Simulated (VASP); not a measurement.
# Cu (P6_3/mmc) in VASP: notebook, part 2 of 2

VASP 6.6.1.

### 3 Single point, PBEsol

This run uses another cell than the first one, of 10.75 Å³/atom.

INCAR reads:

```
PREC     = Accurate       # precision mode
ENCUT    = 600            # plane-wave cutoff, eV
EDIFF    = 1E-6           # SCF threshold, eV
ISMEAR   = -1             # smearing method
SIGMA    = 0.05           # smearing width, eV
LREAL    = False          # projectors in reciprocal space
LASPH    = True           # aspherical terms in the spheres
NELM     = 120            # most SCF steps
ALGO     = Normal         # electronic algorithm
ISIF     = 2              # what is computed and relaxed
LWAVE    = False          # write WAVECAR
LCHARG   = False          # write CHGCAR
GGA      = PS             # functional
NBANDS   = 18             # bands
GGA_COMPAT= False
```

KPOINTS reads:

```
Automatic mesh
0
Gamma
  10 10 6
```

POSCAR reads:

```
Cu
1.0
    2.4825610585      0.0000000000      0.0000000000
   -1.2412805293      2.1499609431      0.0000000000
    0.0000000000      0.0000000000      4.0298008636
Cu
2
Direct
    0.3333333333      0.6666666667      0.2500000000
    0.6666666667      0.3333333333      0.7500000000
```

Potentials or basis: VASP PAW PBE potentials, release 64 (Cu).

On the command line:

```
> cat potpaw_PBE.64/Cu/POTCAR > POTCAR
> mpirun -np 1 vasp_std > vasp.out
```

OUTCAR:

```text
PREC = Accurate
   ENCUT = 600
   EDIFF = 1E-6
   ISMEAR = -1
   LREAL = False
   LASPH = True
   NELM = 120
   ISIF = 2
   GGA = PS

 ion  position               nearest neighbor table
   1  0.333  0.667  0.250-   2 2.47   2 2.47   2 2.47   2 2.47   2 2.47   2 2.47
   2  0.667  0.333  0.750-   1 2.47   1 2.47   1 2.47   1 2.47   1 2.47   1 2.47

  LATTYP: Found a hexagonal cell.
 ALAT       =     2.4825610585
 C/A-ratio  =     1.6232434041

  Lattice vectors:

[... 691 lines left out ...]
 [... further k-points ...]

------------------------ aborting loop because EDIFF is reached ----------------------------------------

  FORCE on cell =-STRESS in cart. coord.  units (eV):
  Direction    XX          YY          ZZ          XY          YZ          ZX
  --------------------------------------------------------------------------------------
  -------------------------------------------------------------------------------------
  Total        1.4565658      1.4565658      1.4384563     -0.0000000      0.0000000      0.0000000
  in kB      108.4992148    108.4992148    107.1502467     -0.0000000      0.0000000      0.0000000
  external PRESSURE =     108.0495588 kB  Pullay stress =       0.0000000 kB

 VOLUME and BASIS-vectors are now :
 -----------------------------------------------------------------------------
  energy-cutoff  :      600.00
  volume of cell :       21.51
      direct lattice vectors                 reciprocal lattice vectors
     2.482561058  0.000000000  0.000000000     0.402809831  0.232562364  0.000000000
    -1.241280529  2.149960943  0.000000000     0.000000000  0.465124729  0.000000000
     0.000000000  0.000000000  4.029800864     0.000000000  0.000000000  0.248151220

 POSITION                                       TOTAL-FORCE (eV/Angst)
 -----------------------------------------------------------------------------------
     -0.00000      1.43331      1.00745        -0.000000      0.000000     -0.000000
      1.24128      0.71665      3.02235         0.000000     -0.000000      0.000000
 -----------------------------------------------------------------------------------
    total drift:                               -0.000000      0.000000     -0.000000

  FREE ENERGIE OF THE ION-ELECTRON SYSTEM (eV)
  ---------------------------------------------------
  free  energy   TOTEN  =        -8.5436063671 eV

  energy  without entropy=       -8.5356960702  energy(sigma->0) =       -8.53965122
```

OSZICAR:

```text
N       E                     dE             d eps       ncg     rms          rms(c)
DAV:   1     0.123877226291E+03    0.12388E+03   -0.11442E+04  2200   0.248E+03
DAV:   2    -0.506502320945E+01   -0.12894E+03   -0.12268E+03  2030   0.302E+02
DAV:   3    -0.107282612356E+02   -0.56632E+01   -0.54815E+01  2280   0.878E+01
DAV:   4    -0.107864424577E+02   -0.58181E-01   -0.58144E-01  2408   0.921E+00
DAV:   5    -0.107872062287E+02   -0.76377E-03   -0.76374E-03  2416   0.928E-01    0.120E+01
DAV:   6    -0.929067322586E+01    0.14965E+01   -0.12150E+01  2144   0.105E+02    0.540E+00
DAV:   7    -0.857665870669E+01    0.71401E+00   -0.22673E+00  2208   0.416E+01    0.900E-01
DAV:   8    -0.854743743649E+01    0.29221E-01   -0.14787E-02  2538   0.145E+00    0.444E-01
DAV:   9    -0.854356393606E+01    0.38735E-02   -0.40045E-03  2624   0.190E+00    0.193E-02
DAV:  10    -0.854360353818E+01   -0.39602E-04   -0.19811E-04  2280   0.166E-01    0.500E-03
DAV:  11    -0.854360654756E+01   -0.30094E-05   -0.29291E-06  2308   0.236E-02    0.272E-03
DAV:  12    -0.854360636711E+01    0.18045E-06   -0.54874E-07  1248   0.167E-02
   1 F= -.85436064E+01 E0= -.85396512E+01  d E =-.791030E-02
```

stdout:

```text
POSCAR found type information on POSCAR Cu
 POSCAR found :  1 types and       2 ions
 scaLAPACK will be used
 -----------------------------------------------------------------------------
|                                                                             |
|                                                                             |
|     You enforced a specific xc type in the INCAR file but a different       |
|     I HOPE YOU KNOW WHAT YOU ARE DOING!                                     |
|                                                                             |
 -----------------------------------------------------------------------------

 LDA part: xc-table for (Slater+PW92), standard interpolation
 POSCAR, INCAR and KPOINTS ok, starting setup
 FFT: planning ... GRIDC
 FFT: planning ... GRID_SOFT
 FFT: planning ... GRID
 WAVECAR not read
 entering main loop
```

It took 16 s on 1 thread of Intel Xeon 8481C, shared host; peak memory 0.15 GiB.

Results:

```yaml
Free_energy: -8.5436 eV
Pressure: 10.8 GPa
Band_gap_on_the_k_mesh: zero (bands 11 and 12 overlap by 5.31 eV)
```

Stress tensor (GPa, compression positive):
```
10.85  0.00  0.00
 0.00 10.85  0.00
 0.00  0.00 10.72
```

Caveat: the cell stands under pressure; the PAW data sets were made with another functional, which shifts forces and pressure a little.

### 4 Relaxation of cell and atoms, PBEsol

This run uses another cell than the first one, of 11.86 Å³/atom.

INCAR reads:

```
PREC = Accurate ; ENCUT = 600
EDIFF = 1E-7 ; ISMEAR = -1
SIGMA = 0.05 ; LREAL = F
LASPH = T ; NELM = 120
ALGO = Normal ; ISIF = 3
LWAVE = F ; LCHARG = F
GGA = PS ; IBRION = 2
NSW = 80 ; EDIFFG = -0.02
GGA_COMPAT = F ; NELMIN = 4
```

KPOINTS is that of step 3.

POSCAR reads:

```
Cu
1.0
    2.5600000000      0.0000000000      0.0000000000
   -1.2800000000      2.2170250337      0.0000000000
    0.0000000000      0.0000000000      4.1804800000
Cu
2
Direct
    0.3333333333      0.6666666667      0.2500000000
    0.6666666667      0.3333333333      0.7500000000
```

Potentials or basis: VASP PAW PBE potentials, release 64 (Cu).

On the command line:

```
> cat potpaw_PBE.64/Cu/POTCAR > POTCAR
> mpirun -np 1 vasp_std > vasp.out
```

OUTCAR:

```text
PREC = Accurate
   ENCUT = 600
   EDIFF = 1E-7
   ISMEAR = -1
   LREAL = F
   LASPH = T
   NELM = 120
   ISIF = 3
   GGA = PS
   IBRION = 2
   NSW = 80
   EDIFFG = -0.02
   NELMIN = 4

 ion  position               nearest neighbor table
   1  0.333  0.667  0.250-   2 2.56   2 2.56   2 2.56   2 2.56   2 2.56   2 2.56
   2  0.667  0.333  0.750-   1 2.56   1 2.56   1 2.56   1 2.56   1 2.56   1 2.56

  LATTYP: Found a hexagonal cell.
 ALAT       =     2.5600000000
 C/A-ratio  =     1.6330000000

  Lattice vectors:

 A1 = (   2.5600000000,   0.0000000000,   0.0000000000)
 A2 = (  -1.2800000000,   2.2170250337,   0.0000000000)
 A3 = (   0.0000000000,   0.0000000000,   4.1804800000)

Analysis of symmetry for initial positions (statically):
=====================================================================
 Subroutine PRICEL returns:
 Original cell was already a primitive cell.

 Routine SETGRP: Setting up the symmetry group for a
 hexagonal supercell.

 Subroutine GETGRP returns: Found 24 space group operations
 (whereof 12 operations were pure point group operations)
 out of a pool of 24 trial point group operations.

The static configuration has the point symmetry D_3d.
 The point group associated with its full space group is D_6h.

Analysis of symmetry for dynamics (positions and initial velocities):
=====================================================================
 Subroutine PRICEL returns:
 Original cell was already a primitive cell.

 Routine SETGRP: Setting up the symmetry group for a
 hexagonal supercell.

 Subroutine GETGRP returns: Found 24 space group operations
 (whereof 12 operations were pure point group operations)
 out of a pool of 24 trial point group operations.

The dynamic configuration has the point symmetry D_3d.
 The point group associated with its full space group is D_6h.

 Subroutine INISYM returns: Found 24 space group operations
 (whereof 12 operations are pure point group operations),
 and found     1 'primitive' translations

----------------------------------------------------------------------------------------

                                     Primitive cell

  volume of cell :      23.7267

  direct lattice vectors                    reciprocal lattice vectors
     2.560000000  0.000000000  0.000000000     0.390625000  0.225527449  0.000000000
    -1.280000000  2.217025034  0.000000000     0.000000000  0.451054898  0.000000000
     0.000000000  0.000000000  4.180480000     0.000000000  0.000000000  0.239206981

  length of vectors
     2.560000000  2.560000000  4.180480000     0.451054898  0.451054898  0.239206981

  position of ions in fractional coordinates (direct lattice)
     0.333333333  0.666666667  0.250000000
     0.666666667  0.333333333  0.750000000

  ion indices of the primitive-cell ions
   primitive index   ion index
                 1           1
                 2           2

[... 56 lines left out ...]
   dimension x,y,z NGX =    20 NGY =   20 NGZ =   36
   dimension x,y,z NGXF=    40 NGYF=   40 NGZF=   72
   ions per type =               2
   NGX,Y,Z   is equivalent  to a cutoff of  12.99, 12.99, 14.32 a.u.
   NGXF,Y,Z  is equivalent  to a cutoff of  25.98, 25.98, 28.63 a.u.
 SYSTEM =  unknown system
   PREC   = accura    normal or accurate (medium, high low for compatibility)
   ISTART =      0    job   : 0-new  1-cont  2-samecut
   ICHARG =      2    charge: 1-file 2-atom 10-const
   ISPIN  =      1    spin polarized calculation?
   LNONCOLLINEAR =      F non collinear calculations
   LSORBIT =      F    spin-orbit coupling
   LASPH  =      T    aspherical Exc in radial PAW
   ENCUT  =  600.0 eV  44.10 Ry    6.64 a.u.   5.11  5.11  8.35*2*pi/ulx,y,z
   NELM   =    120;   NELMIN=  4; NELMDL= -5     # of ELM steps
   EDIFF  = 0.1E-06   stopping-criterion for ELM
   LREAL  =      F    real-space projection
   EDIFFG = -.2E-01   stopping-criterion for IOM
   NSW    =     80    number of steps for IOM
   IBRION =      2    ionic relax: 0-MD 1-quasi-New 2-CG
   NFREE  =      1    steps in history (QN), initial steepest desc. (CG)
   ISIF   =      3    stress and relaxation
   ISYM   =      2    0-nonsym 1-usesym 2-fastsym
   POTIM  = 0.5000    time-step for ionic-motion
   TEBEG  =    0.0;   TEEND  =   0.0 temperature during run
   PSTRESS=    0.0 pullay stress
   NELECT =      22.0000    total number of electrons
   NUPDOWN=      -1.0000    fix difference up-down
   EMIN   =  10.00;   EMAX   =-10.00  energy-range for DOS
   EFERMI =   0.00;   METHOD = LEGACY
   ISMEAR =    -1;   SIGMA  =   0.05  broadening in eV -4-tet -1-fermi 0-gaus
   EFERMI_NEDOS =   21; number of points for ismear=-14 and -15
   IALGO  =     38    algorithm
   IMIX   =      4    mixing-type and parameters
     AMIX     =   0.40;   BMIX     =  1.00
     AMIX_MAG =   1.60;   BMIX_MAG =  1.00
  volume/ion in A,a.u.               =      11.86        80.06
  Fermi-wavevector in a.u.,A,eV,Ry     =   1.596382  3.016725 34.673570  2.548435
  Thomas-Fermi vector in A             =   2.694153
   LORBIT       =      0    0 simple, 1 ext, 2 COOP (PROOUT), +10 PAW based schemes
   GGA     = PS    functional components
   LHFCALC =     F    Hartree Fock is set to
   AEXX    =    0.0000 exact exchange contribution
   IVDW    =     0    specifies the selected vdW correction
   LEPSILON=     F    determine dielectric tensor
   LRPA    =     F    only Hartree local field effects (RPA)
 conjugate gradient relaxation of ions
 non-spin polarized calculation
  energy-cutoff  :      600.00
  volume of cell :       23.73
 maximum number of plane-waves:       806
   NGX = 11   NGY = 11   NGZ = 17

--------------------------------------- Ionic step        1  -------------------------------------------

 number of electron      22.0000010 magnetization

 Free energy of the ion-electron system (eV)
  ---------------------------------------------------
  ext. energy  EPLUGINS =         0.00000000
  ---------------------------------------------------
  free energy    TOTEN  =        -8.56643642 eV

  energy without entropy =       -8.55831271  energy(sigma->0) =       -8.56237457

------------------------ aborting loop because EDIFF is reached ----------------------------------------

  FORCE on cell =-STRESS in cart. coord.  units (eV):
  Direction    XX          YY          ZZ          XY          YZ          ZX
  --------------------------------------------------------------------------------------
  -------------------------------------------------------------------------------------
  Total       -0.8209630     -0.8209630     -0.9795981      0.0000000      0.0000000      0.0000000
  in kB      -55.4367136    -55.4367136    -66.1487721      0.0000000      0.0000000      0.0000000
  external PRESSURE =     -59.0073998 kB  Pullay stress =       0.0000000 kB
[... 167 lines left out ...]
--------------------------------------- Ionic step        6  -------------------------------------------

 number of electron      21.9999989 magnetization

 Free energy of the ion-electron system (eV)
  ---------------------------------------------------
  ext. energy  EPLUGINS =         0.00000000
  ---------------------------------------------------
  free energy    TOTEN  =        -8.58501165 eV

  energy without entropy =       -8.57733015  energy(sigma->0) =       -8.58117090

 E-fermi :   7.7482     XC(G=0): -13.1152

 val. band max:        7.7010435803   @ k =   0.5000   0.0000   0.1667
 cond. band min:       7.7628135915   @ k =   0.3000  -0.0000   0.3333
 fundamental gap:      0.0617700112
 Fermi energy:         7.7482293716

 k-point     1 :       0.0000    0.0000    0.0000
  band No.  band energies     occupation
      1      -1.8172      2.00000
      2       2.5647      2.00000
      3       4.7334      2.00000
      4       4.7720      2.00000
      5       4.7720      2.00000
      6       4.9994      2.00000
      7       4.9994      2.00000
      8       5.2690      2.00000
      9       5.2690      2.00000
     10       6.0821      2.00000
     11       6.0821      2.00000
     12       6.7774      2.00000
     13      11.8772      0.00000
     14      29.3615      0.00000
[... 401 lines left out ...]
      2       3.2531      2.00000
      3       3.6184      2.00000
      4       4.0379      2.00000
      5       4.6479      2.00000
      6       5.0880      2.00000
      7       5.2448      2.00000
      8       6.0242      2.00000
      9       6.1155      2.00000
     10       6.2148      2.00000
     11       7.5822      1.93027
     12      10.3138      0.00000
     13      13.8465      0.00000
     14      16.2172      0.00000
     15      19.1408      0.00000

 [... further k-points ...]

------------------------ aborting loop because EDIFF is reached ----------------------------------------

  FORCE on cell =-STRESS in cart. coord.  units (eV):
  Direction    XX          YY          ZZ          XY          YZ          ZX
  --------------------------------------------------------------------------------------
  -------------------------------------------------------------------------------------
  Total       -0.0276537     -0.0276537     -0.0070191      0.0000000     -0.0000000      0.0000000
  in kB       -1.9433105     -1.9433105     -0.4932518      0.0000000     -0.0000000      0.0000000
  external PRESSURE =      -1.4599576 kB  Pullay stress =       0.0000000 kB
[... 17 lines left out ...]
  FREE ENERGIE OF THE ION-ELECTRON SYSTEM (eV)
  ---------------------------------------------------
  free  energy   TOTEN  =        -8.5850116502 eV

  energy  without entropy=       -8.5773301513  energy(sigma->0) =       -8.58117090

 reached required accuracy - stopping structural energy minimisation
```

Run time: 54 s. Hardware: 1 thread of Intel Xeon 8481C, shared host; peak memory 0.15 GiB.

What came out:

```yaml
Free_energy: -8.5850 eV
Relaxed_volume: 11.40 Å³/atom
Relaxed_cell: a = 2.533 Å, b = 2.533 Å, c = 4.103 Å, α = 90.00°, β = 90.00°, γ = 120.00°
Space_group_after_relaxing_to_0.1_Å: P6_3/mmc (No. 194)
Energy_gained_by_relaxing: 9.3 meV/atom
Ionic_steps: 6
Pressure_after_relaxing: -0.1 GPa
Band_gap_on_the_k_mesh: zero (bands 11 and 12 overlap by 5.08 eV)
```

Stress tensor (GPa, compression positive):
```
-0.19  0.00  0.00
 0.00 -0.19  0.00
 0.00  0.00 -0.05
```

Step by step:
| step | energy change (eV) | largest force (eV/Å) | pressure (GPa) | volume (Å³) |
| --- | --- | --- | --- | --- |
| 1 | 0.0000 | 0.0000 | -5.90 | 23.73 |
| 2 | -0.0121 | 0.0000 | 4.00 | 22.26 |
| 3 | -0.0184 | 0.0000 | 0.04 | 22.78 |
| 4 | -0.0184 | 0.0000 | -0.10 | 22.80 |
| 5 | -0.0185 | 0.0000 | -0.13 | 22.80 |
| 6 | -0.0186 | 0.0000 | -0.15 | 22.80 |

Final structure:
```yaml
crystal:
  lattice:
    - [2.53302, 0.00000, 0.00000]
    - [-1.26651, 2.19366, 0.00000]
    - [0.00000, 0.00000, 4.10311]
  atoms:
    - { symbol: Cu, position: [0.33333, 0.66667, 0.25000] }
    - { symbol: Cu, position: [0.66667, 0.33333, 0.75000] }
```

Levels at points of the mesh, in eV from the Fermi level:
| k point | band 9 | band 10 | band 11 | band 12 | band 13 | band 14 |
| --- | --- | --- | --- | --- | --- | --- |
| (0.00, 0.00, 0.00) | -2.48 | -1.67 | -1.67 | -0.97 | 4.13 | 21.61 |
| (0.50, 0.00, 0.00) | -1.51 | -1.47 | 0.07 | 1.68 | 8.02 | 8.46 |
| (0.00, 0.00, 0.50) | -1.90 | -1.90 | -1.90 | -1.90 | 13.03 | 13.03 |
| (0.50, 0.00, 0.50) | -1.51 | -1.51 | 0.51 | 0.51 | 5.09 | 5.09 |

Caveat: the PAW data sets were made with another functional, which shifts forces and pressure a little.

### 5 Summary

| task | cell | gap on the mesh (eV) | pressure (GPa) |
| --- | --- | --- | --- |
| single point | a = 2.447, b = 2.447, c = 3.977 Å, angles 90.0, 90.0, 120.0°, 2 atoms | none | 20.8 |
| single point | a = 2.483, b = 2.483, c = 4.030 Å, angles 90.0, 90.0, 120.0°, 2 atoms | none | 10.8 |
| relaxation of cell and atoms | relaxed from a = 2.560, b = 2.560, c = 4.180 Å, angles 90.0, 90.0, 120.0°, 2 atoms | none | -0.1 |

Alike in all rows: level PBEsol; potentials or basis VASP PAW PBE potentials, release 64 (Cu); no spin polarisation; k mesh 10 × 10 × 6; cutoff (eV) 600; smearing fermi-dirac 0.05 eV.

Caveats: the PAW data sets were made with another functional, which shifts forces and pressure a little; the cell stands under pressure (at least some runs).

Total energies depend on the potentials used, so only differences within one code and one set of settings carry meaning.

The gap in the log of VASP goes by the Fermi energy; the results here count the filled bands.